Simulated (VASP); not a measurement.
# Nb3Sn (Pm-3n) in VASP: single point with PBEsol

Aim: the single point of Nb3Sn with PBEsol.

Everything below comes from runs of VASP 6.6.1. Logs are shortened: lines on timing, memory, paths and dates and some standing lists are left out, and cuts for length are marked.

### 1 The cell of the first run

It takes space group Pm-3n (No. 223, cubic). The conventional cell has a = 5.453 Å, b = 5.453 Å, c = 5.453 Å, α = 90.00°, β = 90.00°, γ = 90.00°. Nb (site symmetry -4m2) has 10 Nb at 2.73 to 3.34 Å and 4 Sn at 3.05 Å within 3.6 Å. Within 4.0 Å of Sn (site symmetry m-3) lie 12 Nb at 3.05 Å.

### 2 Single point, PBEsol

Input file INCAR:

```
SYSTEM = Nb3Sn
PREC = Accurate
ENCUT = 500
EDIFF = 1E-6
ISMEAR = -1
SIGMA = 0.15
LREAL = .FALSE.
LASPH = .TRUE.
NELM = 120
ALGO = Normal
ISIF = 2
LWAVE = .FALSE.
LCHARG = .TRUE.
GGA = PS
LELF = .TRUE.
LVHAR = .TRUE.
NBANDS = 63
GGA_COMPAT = .FALSE.
```

Input file KPOINTS:

```
Automatic mesh
0
G
  5 5 5
  0 0 0
```

Input file POSCAR:

```
Nb3Sn
1.0
    5.4526067979      0.0000000000      0.0000000000
    0.0000000000      5.4526067979      0.0000000000
    0.0000000000      0.0000000000      5.4526067979
Nb Sn
6 2
Direct
    0.2500000000      0.0000000000      0.5000000000
    0.5000000000      0.7500000000      0.0000000000
    0.7500000000      0.0000000000      0.5000000000
    0.5000000000      0.2500000000      0.0000000000
    0.0000000000      0.5000000000      0.7500000000
    0.0000000000      0.5000000000      0.2500000000
    0.0000000000      0.0000000000      0.0000000000
    0.5000000000      0.5000000000      0.5000000000
```

Potentials or basis: VASP PAW PBE potentials, release 64 (Nb_sv, Sn_d).

Started as:

```bash
$ cat potpaw_PBE.64/Nb_sv/POTCAR potpaw_PBE.64/Sn_d/POTCAR > POTCAR
$ mpirun -np 1 vasp_std > vasp.out
```

OUTCAR:

```text
SYSTEM = Nb3Sn
   PREC = Accurate
   ENCUT = 500
   EDIFF = 1E-6
   ISMEAR = -1
   LREAL = .FALSE.
   LASPH = .TRUE.
   NELM = 120
   ISIF = 2
   GGA = PS

 ion  position               nearest neighbor table
   1  0.250  0.000  0.500-   3 2.73   3 2.73   8 3.05   7 3.05   8 3.05   7 3.05
   2  0.500  0.750  0.000-   4 2.73   4 2.73   8 3.05   8 3.05   7 3.05   7 3.05
   3  0.750  0.000  0.500-   1 2.73   1 2.73   8 3.05   7 3.05   8 3.05   7 3.05
   4  0.500  0.250  0.000-   2 2.73   2 2.73   8 3.05   8 3.05   7 3.05   7 3.05
   5  0.000  0.500  0.750-   6 2.73   6 2.73   8 3.05   7 3.05   7 3.05   8 3.05
   6  0.000  0.500  0.250-   5 2.73   5 2.73   8 3.05   7 3.05   7 3.05   8 3.05
   7  0.000  0.000  0.000-   1 3.05   2 3.05   3 3.05   4 3.05   5 3.05   6 3.05   1 3.05   3 3.05
                             5 3.05   6 3.05   2 3.05   4 3.05
   8  0.500  0.500  0.500-   1 3.05   2 3.05   3 3.05   4 3.05   5 3.05   6 3.05   2 3.05   4 3.05
                             1 3.05   3 3.05   5 3.05   6 3.05

  LATTYP: Found a simple cubic cell.
 ALAT       =     5.4526067979

  Lattice vectors:

 A1 = (   5.4526067979,   0.0000000000,   0.0000000000)
 A2 = (   0.0000000000,   5.4526067979,   0.0000000000)
 A3 = (   0.0000000000,   0.0000000000,   5.4526067979)

Analysis of symmetry for initial positions (statically):
=====================================================================
 Subroutine PRICEL returns:
 Original cell was already a primitive cell.

 Routine SETGRP: Setting up the symmetry group for a
 simple cubic supercell.

 Subroutine GETGRP returns: Found 48 space group operations
 (whereof 24 operations were pure point group operations)
 out of a pool of 48 trial point group operations.

The static configuration has the point symmetry T_h .
 The point group associated with its full space group is O_h .

Analysis of symmetry for dynamics (positions and initial velocities):
=====================================================================
 Subroutine PRICEL returns:
 Original cell was already a primitive cell.

 Routine SETGRP: Setting up the symmetry group for a
 simple cubic supercell.

 Subroutine GETGRP returns: Found 48 space group operations
 (whereof 24 operations were pure point group operations)
 out of a pool of 48 trial point group operations.

The dynamic configuration has the point symmetry T_h .
 The point group associated with its full space group is O_h .

 Subroutine INISYM returns: Found 48 space group operations
 (whereof 24 operations are pure point group operations),
 and found     1 'primitive' translations

----------------------------------------------------------------------------------------

                                     Primitive cell

  volume of cell :     162.1110

  direct lattice vectors                    reciprocal lattice vectors
     5.452606798  0.000000000  0.000000000     0.183398517  0.000000000  0.000000000
     0.000000000  5.452606798  0.000000000     0.000000000  0.183398517  0.000000000
     0.000000000  0.000000000  5.452606798     0.000000000  0.000000000  0.183398517

  length of vectors
     5.452606798  5.452606798  5.452606798     0.183398517  0.183398517  0.183398517

  position of ions in fractional coordinates (direct lattice)
     0.250000000  0.000000000  0.500000000
     0.500000000  0.750000000  0.000000000
     0.750000000  0.000000000  0.500000000
     0.500000000  0.250000000  0.000000000
     0.000000000  0.500000000  0.750000000
     0.000000000  0.500000000  0.250000000
     0.000000000  0.000000000  0.000000000
     0.500000000  0.500000000  0.500000000

  ion indices of the primitive-cell ions
   primitive index   ion index
                 1           1
                 2           2
                 3           3
                 4           4
                 5           5
                 6           6
                 7           7
                 8           8

----------------------------------------------------------------------------------------

 KPOINTS: Automatic mesh

Automatic generation of k-mesh.
 Grid dimensions read from file:
 generate k-points for:    5    5    5

 Generating k-lattice:

  Cartesian coordinates                     Fractional coordinates (reciprocal lattice)
     0.036679703  0.000000000  0.000000000     0.200000000  0.000000000  0.000000000
     0.000000000  0.036679703  0.000000000     0.000000000  0.200000000  0.000000000
     0.000000000  0.000000000  0.036679703     0.000000000  0.000000000  0.200000000

  Length of vectors
     0.036679703  0.036679703  0.036679703

  Shift w.r.t. Gamma in fractional coordinates (k-lattice)
     0.000000000  0.000000000  0.000000000

 Subroutine IBZKPT returns following result:
 ===========================================

 Found     10 irreducible k-points:

 Following reciprocal coordinates:
            Coordinates               Weight
  0.000000  0.000000  0.000000      1.000000
  0.200000  0.000000  0.000000      6.000000
  0.400000  0.000000  0.000000      6.000000
  0.200000  0.200000  0.000000     12.000000
  0.400000  0.200000  0.000000     24.000000
  0.400000  0.400000  0.000000     12.000000
  0.200000  0.200000  0.200000      8.000000
  0.400000  0.200000  0.200000     24.000000
  0.400000  0.400000  0.200000     24.000000
  0.400000  0.400000  0.400000      8.000000
   k-points           NKPTS =     10   k-points in BZ     NKDIM =     10   number of bands    NBANDS=     63
   number of dos      NEDOS =    301   number of ions     NIONS =      8
   total plane-waves  NPLWV =  64000
   dimension x,y,z NGX =    40 NGY =   40 NGZ =   40
   dimension x,y,z NGXF=    80 NGYF=   80 NGZF=   80
   ions per type =               6   2
   NGX,Y,Z   is equivalent  to a cutoff of  12.20, 12.20, 12.20 a.u.
   NGXF,Y,Z  is equivalent  to a cutoff of  24.39, 24.39, 24.39 a.u.
 SYSTEM =  Nb3Sn
   PREC   = accura    normal or accurate (medium, high low for compatibility)
   ISTART =      0    job   : 0-new  1-cont  2-samecut
   ICHARG =      2    charge: 1-file 2-atom 10-const
   ISPIN  =      1    spin polarized calculation?
   LNONCOLLINEAR =      F non collinear calculations
   LSORBIT =      F    spin-orbit coupling
   LASPH  =      T    aspherical Exc in radial PAW
   ENCUT  =  500.0 eV  36.75 Ry    6.06 a.u.   9.94  9.94  9.94*2*pi/ulx,y,z
   NELM   =    120;   NELMIN=  2; NELMDL= -5     # of ELM steps
   EDIFF  = 0.1E-05   stopping-criterion for ELM
   LREAL  =      F    real-space projection
   EDIFFG = 0.1E-04   stopping-criterion for IOM
   NSW    =      0    number of steps for IOM
   IBRION =     -1    ionic relax: 0-MD 1-quasi-New 2-CG
   NFREE  =      0    steps in history (QN), initial steepest desc. (CG)
   ISIF   =      2    stress and relaxation
   ISYM   =      2    0-nonsym 1-usesym 2-fastsym
   POTIM  = 0.5000    time-step for ionic-motion
   TEBEG  =    0.0;   TEEND  =   0.0 temperature during run
   PSTRESS=    0.0 pullay stress
   NELECT =     106.0000    total number of electrons
   NUPDOWN=      -1.0000    fix difference up-down
   EMIN   =  10.00;   EMAX   =-10.00  energy-range for DOS
   EFERMI =   0.00;   METHOD = LEGACY
   ISMEAR =    -1;   SIGMA  =   0.15  broadening in eV -4-tet -1-fermi 0-gaus
   EFERMI_NEDOS =   21; number of points for ismear=-14 and -15
   IALGO  =     38    algorithm
   IMIX   =      4    mixing-type and parameters
     AMIX     =   0.40;   BMIX     =  1.00
     AMIX_MAG =   1.60;   BMIX_MAG =  1.00
  volume/ion in A,a.u.               =      20.26       136.75
  Fermi-wavevector in a.u.,A,eV,Ry     =   1.420930  2.685168 27.470725  2.019041
  Thomas-Fermi vector in A             =   2.541793
   LORBIT       =      0    0 simple, 1 ext, 2 COOP (PROOUT), +10 PAW based schemes
   GGA     = PS    functional components
   LHFCALC =     F    Hartree Fock is set to
   AEXX    =    0.0000 exact exchange contribution
   IVDW    =     0    specifies the selected vdW correction
   LEPSILON=     F    determine dielectric tensor
   LRPA    =     F    only Hartree local field effects (RPA)
 non-spin polarized calculation
  energy-cutoff  :      500.00
  volume of cell :      162.11
 maximum number of plane-waves:      4130
 NGX is ok and might be reduce to    40

 number of electron     105.9999976 magnetization

 Free energy of the ion-electron system (eV)
  ---------------------------------------------------
  ext. energy  EPLUGINS =         0.00000000
  ---------------------------------------------------
  free energy    TOTEN  =       -75.44891483 eV

  energy without entropy =      -74.75905591  energy(sigma->0) =      -75.10398537

 E-fermi :  10.0761     XC(G=0): -12.0054

 val. band max:       10.0301203593   @ k =   0.2000   0.0000   0.0000
 cond. band min:      10.0821905179   @ k =   0.2000   0.2000   0.0000
 fundamental gap:      0.0520701586
 Fermi energy:        10.0760945270

 k-point     1 :       0.0000    0.0000    0.0000
  band No.  band energies     occupation
      1     -44.6096      2.00000
      2     -44.5620      2.00000
      3     -44.5620      2.00000
      4     -44.4029      2.00000
      5     -44.4029      2.00000
      6     -44.4029      2.00000
[... 55 lines left out ...]
     62      13.2208      0.00000
     63      13.4394      0.00000

 k-point     2 :       0.2000    0.0000    0.0000
  band No.  band energies     occupation
      1     -44.6020      2.00000
      2     -44.5653      2.00000
      3     -44.5502      2.00000
      4     -44.4196      2.00000
      5     -44.4029      2.00000
      6     -44.4029      2.00000
[... 55 lines left out ...]
     62      13.0846      0.00000
     63      13.1969      0.00000

 k-point     3 :       0.4000    0.0000    0.0000
  band No.  band energies     occupation
      1     -44.5876      2.00000
      2     -44.5745      2.00000
      3     -44.5135      2.00000
      4     -44.4626      2.00000
      5     -44.4029      2.00000
      6     -44.4029      2.00000
[... 451 lines left out ...]
     62      12.3894      0.00000
     63      12.5157      0.00000

 k-point    10 :       0.4000    0.4000    0.4000
  band No.  band energies     occupation
      1     -44.5247      2.00000
      2     -44.5154      2.00000
      3     -44.5154      2.00000
      4     -44.4656      2.00000
      5     -44.4656      2.00000
      6     -44.4608      2.00000
[... 55 lines left out ...]
     62      12.3331      0.00000
     63      12.5468      0.00000

------------------------ aborting loop because EDIFF is reached ----------------------------------------

  FORCE on cell =-STRESS in cart. coord.  units (eV):
  Direction    XX          YY          ZZ          XY          YZ          ZX
  --------------------------------------------------------------------------------------
  -------------------------------------------------------------------------------------
  Total      -15.3433357    -15.3433357    -15.3433357     -0.0000000     -0.0000000     -0.0000000
  in kB     -151.6414145   -151.6414145   -151.6414145     -0.0000000     -0.0000000     -0.0000000
  external PRESSURE =    -151.6414145 kB  Pullay stress =       0.0000000 kB

 VOLUME and BASIS-vectors are now :
 -----------------------------------------------------------------------------
  energy-cutoff  :      500.00
  volume of cell :      162.11
      direct lattice vectors                 reciprocal lattice vectors
     5.452606798  0.000000000  0.000000000     0.183398517  0.000000000  0.000000000
     0.000000000  5.452606798  0.000000000     0.000000000  0.183398517  0.000000000
     0.000000000  0.000000000  5.452606798     0.000000000  0.000000000  0.183398517

 POSITION                                       TOTAL-FORCE (eV/Angst)
 -----------------------------------------------------------------------------------
      1.36315      0.00000      2.72630        -0.000000      0.000000      0.000000
      2.72630      4.08946      0.00000         0.000000      0.000000      0.000000
      4.08946      0.00000      2.72630         0.000000     -0.000000     -0.000000
      2.72630      1.36315      0.00000         0.000000     -0.000000     -0.000000
      0.00000      2.72630      4.08946        -0.000000      0.000000      0.000000
      0.00000      2.72630      1.36315        -0.000000     -0.000000     -0.000000
      0.00000      0.00000      0.00000        -0.000000      0.000000     -0.000000
      2.72630      2.72630      2.72630        -0.000000      0.000000     -0.000000
 -----------------------------------------------------------------------------------
    total drift:                                0.000000     -0.000000      0.000000

  FREE ENERGIE OF THE ION-ELECTRON SYSTEM (eV)
  ---------------------------------------------------
  free  energy   TOTEN  =       -75.4489148274 eV

  energy  without entropy=      -74.7590559057  energy(sigma->0) =      -75.10398537
```

It took 2 min on 1 thread of Intel Xeon 8481C, shared host; peak memory 0.27 GiB.

What came out:

```
Free energy            : -75.4489 eV
Pressure               : -15.2 GPa
Band gap on the k mesh : zero (bands 53 and 54 overlap by 0.14 eV)
```

Caveat: the cell stands under tension; the PAW data sets were made with another functional, which shifts forces and pressure a little; spin-orbit coupling is left out, which moves the levels of the heavy elements.

The gap in the log of VASP goes by the Fermi energy; the results here count the filled bands.